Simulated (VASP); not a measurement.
# InSb (F-43m) in VASP: a series of runs, part 2 of 2

VASP 6.6.1. The steps go on from the part before.

### 3 Single point, LDA

INCAR

```
ALGO = Normal
EDIFF = 1E-6
ENCUT = 500
GGA_COMPAT = F
ISIF = 2
ISMEAR = 0
LASPH = T
LCHARG = F
LREAL = F
LWAVE = F
NBANDS = 16
NELM = 120
PREC = Accurate
SIGMA = 0.01
```

KPOINTS

```
k-points
0
Gamma
  10 10 10
```

POSCAR

```
InSb
1.0
    0.0000000000      3.2251371366      3.2251371366
    3.2251371366      0.0000000000      3.2251371366
    3.2251371366      3.2251371366      0.0000000000
In Sb
1 1
Direct
    0.0000000000      0.0000000000      0.0000000000
    0.2500000000      0.2500000000      0.2500000000
```

Potentials or basis: VASP PAW LDA potentials, release 64 (In_d, Sb).

Launch:

```console
> cat potpaw_LDA.64/In_d/POTCAR potpaw_LDA.64/Sb/POTCAR > POTCAR
> mpirun -np 1 vasp_std > vasp.out
```

Run time: 48 s. Hardware: 1 thread of Intel Xeon (Emerald Rapids), shared host; peak memory 0.2 GiB.

Results (log left out):

| Property | Result |
| --- | --- |
| Free energy | -8.2156 eV |
| Pressure | 0.1 GPa |
| Band gap on the k mesh | zero (filled and empty bands touch) |

Levels at points of the mesh, in eV from the Fermi level:
| k point | band 6 | band 7 | band 8 | band 9 | band 10 | band 11 | band 12 | band 13 |
| --- | --- | --- | --- | --- | --- | --- | --- | --- |
| (0.00, 0.00, 0.00) | -10.86 | -0.29 | 0.00 | 0.00 | 0.00 | 2.90 | 2.90 | 2.90 |
| (0.50, 0.00, 0.00) | -9.46 | -5.74 | -1.04 | -1.04 | 0.44 | 3.77 | 3.77 | 5.93 |
| (0.50, 0.50, 0.00) | -8.83 | -6.04 | -2.32 | -2.32 | 1.22 | 1.24 | 8.12 | 8.12 |

Caveat: semilocal functionals underestimate gaps, and a narrow one can read as zero; spin-orbit coupling is left out, which moves the levels of the heavy elements.

### 4 Single point, LDA

INCAR

```
SYSTEM = InSb
ALGO = Normal
EDIFF = 1E-6
ENCUT = 500
GGA_COMPAT = .False.
ISIF = 2
ISMEAR = 0
LASPH = .True.
LCHARG = .True.
LELF = .True.
LREAL = .False.
LVHAR = .True.
LWAVE = .False.
NBANDS = 16
NELM = 120
PREC = Accurate
SIGMA = 0.1
```

KPOINTS

```
k-points
0
Gamma
  10 10 10
  0 0 0
```

POSCAR

```
InSb
1.0
    0.0000000000      3.2251371427      3.2251371427
    3.2251371427      0.0000000000      3.2251371427
    3.2251371427      3.2251371427      0.0000000000
In Sb
1 1
Direct
    0.0000000000      0.0000000000      0.0000000000
    0.2500000000      0.2500000000      0.2500000000
```

Potentials or basis: VASP PAW LDA potentials, release 64 (In_d, Sb).

Launch:

```console
> cat potpaw_LDA.64/In_d/POTCAR potpaw_LDA.64/Sb/POTCAR > POTCAR
> mpirun -np 1 vasp_std > vasp.out
```

OUTCAR:

```text
SYSTEM = InSb
   EDIFF = 1E-6
   ENCUT = 500
   ISIF = 2
   ISMEAR = 0
   LASPH = .True.
   LREAL = .False.
   NELM = 120
   PREC = Accurate

 ion  position               nearest neighbor table
   1  0.000  0.000  0.000-   2 2.79   2 2.79   2 2.79   2 2.79
   2  0.250  0.250  0.250-   1 2.79   1 2.79   1 2.79   1 2.79

  LATTYP: Found a face centered cubic cell.
 ALAT       =     6.4502742854

  Lattice vectors:

 A1 = (   0.0000000000,   3.2251371427,   3.2251371427)
 A2 = (   3.2251371427,   0.0000000000,   3.2251371427)
 A3 = (   3.2251371427,   3.2251371427,   0.0000000000)

[... 625 lines left out ...]
      5      -9.4572      2.00000
      6      -4.4252      2.00000
[... 8 lines left out ...]
     15      14.6126      0.00000
     16      15.0265      0.00000

 [... further k-points ...]
[... 5 lines left out ...]
  --------------------------------------------------------------------------------------
  -------------------------------------------------------------------------------------
  Total        0.0337757      0.0337757      0.0337757      0.0000000      0.0000000     -0.0000000
  in kB        0.8065668      0.8065668      0.8065668      0.0000000      0.0000000     -0.0000000
  external PRESSURE =       0.8065668 kB  Pullay stress =       0.0000000 kB

 VOLUME and BASIS-vectors are now :
 -----------------------------------------------------------------------------
  energy-cutoff  :      500.00
  volume of cell :       67.09
      direct lattice vectors                 reciprocal lattice vectors
     0.000000000  3.225137143  3.225137143    -0.155032167  0.155032167  0.155032167
     3.225137143  0.000000000  3.225137143     0.155032167 -0.155032167  0.155032167
     3.225137143  3.225137143  0.000000000     0.155032167  0.155032167 -0.155032167

 POSITION                                       TOTAL-FORCE (eV/Angst)
 -----------------------------------------------------------------------------------
      0.00000      0.00000      0.00000        -0.000000     -0.000000     -0.000000
      1.61257      1.61257      1.61257         0.000000      0.000000      0.000000
 -----------------------------------------------------------------------------------
    total drift:                               -0.000000     -0.000000     -0.000000

  FREE ENERGIE OF THE ION-ELECTRON SYSTEM (eV)
  ---------------------------------------------------
  free  energy   TOTEN  =        -8.2156945991 eV

  energy  without entropy=       -8.2155042638  energy(sigma->0) =       -8.21559943
```

OSZICAR:

```text
N       E                     dE             d eps       ncg     rms          rms(c)
DAV:   1     0.112336401712E+03    0.11234E+03   -0.75985E+03  1504   0.109E+03
DAV:   2    -0.127893765903E+01   -0.11362E+03   -0.11022E+03  1784   0.279E+02
DAV:   3    -0.816917499094E+01   -0.68902E+01   -0.68689E+01  1832   0.710E+01
DAV:   4    -0.836594330576E+01   -0.19677E+00   -0.19673E+00  1984   0.140E+01
DAV:   5    -0.837646948176E+01   -0.10526E-01   -0.10526E-01  2176   0.259E+00    0.442E+00
DAV:   6    -0.824852828309E+01    0.12794E+00   -0.15257E-01  2136   0.613E+00    0.248E+00
DAV:   7    -0.821732843368E+01    0.31200E-01   -0.69029E-02  2120   0.243E+00    0.545E-01
DAV:   8    -0.821561836202E+01    0.17101E-02   -0.71433E-03  2008   0.992E-01    0.312E-01
DAV:   9    -0.821571358913E+01   -0.95227E-04   -0.69760E-04  1888   0.244E-01    0.919E-02
DAV:  10    -0.821569104223E+01    0.22547E-04   -0.47762E-05  1720   0.586E-02    0.331E-02
DAV:  11    -0.821569474973E+01   -0.37075E-05   -0.97860E-06  1904   0.381E-02    0.218E-02
DAV:  12    -0.821569459912E+01    0.15061E-06   -0.55926E-07  1304   0.802E-03
   1 F= -.82156946E+01 E0= -.82155994E+01  d E =-.190335E-03
```

stdout:

```text
POSCAR found type information on POSCAR InSb
 POSCAR found :  2 types and       2 ions
 scaLAPACK will be used
 LDA part: xc-table for (Slater(with rela. corr.)+CA(PZ))
 , standard interpolation
 POSCAR, INCAR and KPOINTS ok, starting setup
 FFT: planning ... GRIDC
 FFT: planning ... GRID_SOFT
 FFT: planning ... GRID
 WAVECAR not read
 entering main loop
```

Wall time 60 s (1 thread of Intel Xeon 8481C, shared host); peak memory 0.2 GiB.

What came out:

```
Free energy            : -8.2157 eV
Pressure               : 0.1 GPa
Band gap on the k mesh : zero (filled and empty bands touch)
```

Caveat: semilocal functionals underestimate gaps, and a narrow one can read as zero; spin-orbit coupling is left out, which moves the levels of the heavy elements.

### 5 Single point, LDA

This run uses another cell than the first one, of 34.00 Å³/atom.

INCAR

```
ALGO = Normal ; EDIFF = 1E-6
ENCUT = 500 ; GGA = CA
GGA_COMPAT = False ; ISIF = 2
ISMEAR = 0 ; LASPH = True
LCHARG = False ; LREAL = False
LWAVE = False ; NBANDS = 16
NELM = 120 ; PREC = Accurate
SIGMA = 0.1
```

KPOINTS

```
k-points
0
Gamma
  6 6 6
```

POSCAR

```
InSb
1.0
    0.0000000000      3.2395000000      3.2395000000
    3.2395000000      0.0000000000      3.2395000000
    3.2395000000      3.2395000000      0.0000000000
In Sb
1 1
Direct
    0.0000000000      0.0000000000      0.0000000000
    0.2500000000      0.2500000000      0.2500000000
```

Potentials or basis: VASP PAW LDA potentials, release 64 (In_d, Sb).

Launch:

```console
> cat potpaw_LDA.64/In_d/POTCAR potpaw_LDA.64/Sb/POTCAR > POTCAR
> mpirun -np 1 vasp_std > vasp.out
```

OUTCAR:

```text
EDIFF = 1E-6
   ENCUT = 500
   GGA = CA
   ISIF = 2
   ISMEAR = 0
   LASPH = True
   LREAL = False
   NELM = 120
   PREC = Accurate

 ion  position               nearest neighbor table
   1  0.000  0.000  0.000-   2 2.81   2 2.81   2 2.81   2 2.81
   2  0.250  0.250  0.250-   1 2.81   1 2.81   1 2.81   1 2.81

  LATTYP: Found a face centered cubic cell.
 ALAT       =     6.4790000000

  Lattice vectors:

 A1 = (   0.0000000000,   3.2395000000,   3.2395000000)
[... 480 lines left out ...]
------------------------ aborting loop because EDIFF is reached ----------------------------------------

  FORCE on cell =-STRESS in cart. coord.  units (eV):
  Direction    XX          YY          ZZ          XY          YZ          ZX
  --------------------------------------------------------------------------------------
  -------------------------------------------------------------------------------------
  Total       -0.1962132     -0.1962132     -0.1962132     -0.0000000      0.0000000     -0.0000000
  in kB       -4.6235420     -4.6235420     -4.6235420     -0.0000000      0.0000000     -0.0000000
  external PRESSURE =      -4.6235420 kB  Pullay stress =       0.0000000 kB

 VOLUME and BASIS-vectors are now :
 -----------------------------------------------------------------------------
  energy-cutoff  :      500.00
  volume of cell :       67.99
      direct lattice vectors                 reciprocal lattice vectors
     0.000000000  3.239500000  3.239500000    -0.154344806  0.154344806  0.154344806
     3.239500000  0.000000000  3.239500000     0.154344806 -0.154344806  0.154344806
     3.239500000  3.239500000  0.000000000     0.154344806  0.154344806 -0.154344806

 POSITION                                       TOTAL-FORCE (eV/Angst)
 -----------------------------------------------------------------------------------
      0.00000      0.00000      0.00000        -0.000000     -0.000000     -0.000000
      1.61975      1.61975      1.61975         0.000000      0.000000      0.000000
 -----------------------------------------------------------------------------------
    total drift:                                0.000000      0.000000      0.000000

  FREE ENERGIE OF THE ION-ELECTRON SYSTEM (eV)
  ---------------------------------------------------
  free  energy   TOTEN  =        -8.1917243339 eV

  energy  without entropy=       -8.1910101517  energy(sigma->0) =       -8.19136724
```

OSZICAR:

```text
N       E                     dE             d eps       ncg     rms          rms(c)
DAV:   1     0.112961531614E+03    0.11296E+03   -0.78382E+03   512   0.109E+03
DAV:   2    -0.851243173589E+00   -0.11381E+03   -0.11030E+03   576   0.282E+02
DAV:   3    -0.812447835938E+01   -0.72732E+01   -0.72430E+01   592   0.742E+01
DAV:   4    -0.834249617354E+01   -0.21802E+00   -0.21796E+00   688   0.146E+01
DAV:   5    -0.835289034752E+01   -0.10394E-01   -0.10394E-01   744   0.263E+00    0.432E+00
DAV:   6    -0.822448084407E+01    0.12841E+00   -0.15444E-01   752   0.613E+00    0.245E+00
DAV:   7    -0.819335292991E+01    0.31128E-01   -0.67633E-02   704   0.237E+00    0.537E-01
DAV:   8    -0.819163578889E+01    0.17171E-02   -0.70298E-03   688   0.968E-01    0.300E-01
DAV:   9    -0.819173106669E+01   -0.95278E-04   -0.65842E-04   608   0.212E-01    0.838E-02
DAV:  10    -0.819172080306E+01    0.10264E-04   -0.40630E-05   680   0.406E-02    0.360E-02
DAV:  11    -0.819172448981E+01   -0.36868E-05   -0.74691E-06   576   0.308E-02    0.223E-02
DAV:  12    -0.819172433392E+01    0.15590E-06   -0.53274E-07   496   0.455E-03
   1 F= -.81917243E+01 E0= -.81913672E+01  d E =-.714182E-03
```

stdout:

```text
POSCAR found type information on POSCAR InSb
 POSCAR found :  2 types and       2 ions
 scaLAPACK will be used
 LDA part: xc-table for (Slater(with rela. corr.)+CA(PZ))
 , standard interpolation
 POSCAR, INCAR and KPOINTS ok, starting setup
 FFT: planning ... GRIDC
 FFT: planning ... GRID_SOFT
 FFT: planning ... GRID
 WAVECAR not read
 entering main loop
```

Run time: 13 s. Hardware: 1 thread of Intel Xeon (Emerald Rapids), shared host; peak memory 0.18 GiB.

What came out:

| Quantity | Value |
| --- | --- |
| Free energy | -8.1917 eV |
| Pressure | -0.5 GPa |
| Band gap on the k mesh | zero (filled and empty bands touch) |

Caveat: semilocal functionals underestimate gaps, and a narrow one can read as zero; spin-orbit coupling is left out, which moves the levels of the heavy elements.

### 6 Overview

```tsv
cell	k mesh	smearing	gap on the mesh (eV)	pressure (GPa)
a = 4.561 Å, angles 60.0°, 2 atoms	10 × 10 × 10	gaussian 0.1 eV	none	0.1
a = 4.561 Å, angles 60.0°, 2 atoms	10 × 10 × 10	gaussian 0.01 eV	none	0.1
a = 4.581 Å, angles 60.0°, 2 atoms	6 × 6 × 6	gaussian 0.1 eV	none	-0.5
```

Alike in all rows: task single point; level LDA; potentials or basis VASP PAW LDA potentials, release 64 (In_d, Sb); no spin polarisation; cutoff (eV) 500.

Caveats: semilocal functionals underestimate gaps, and a narrow one can read as zero; spin-orbit coupling is left out, which moves the levels of the heavy elements.

Total energies depend on the potentials used, so only differences within one code and one set of settings carry meaning.
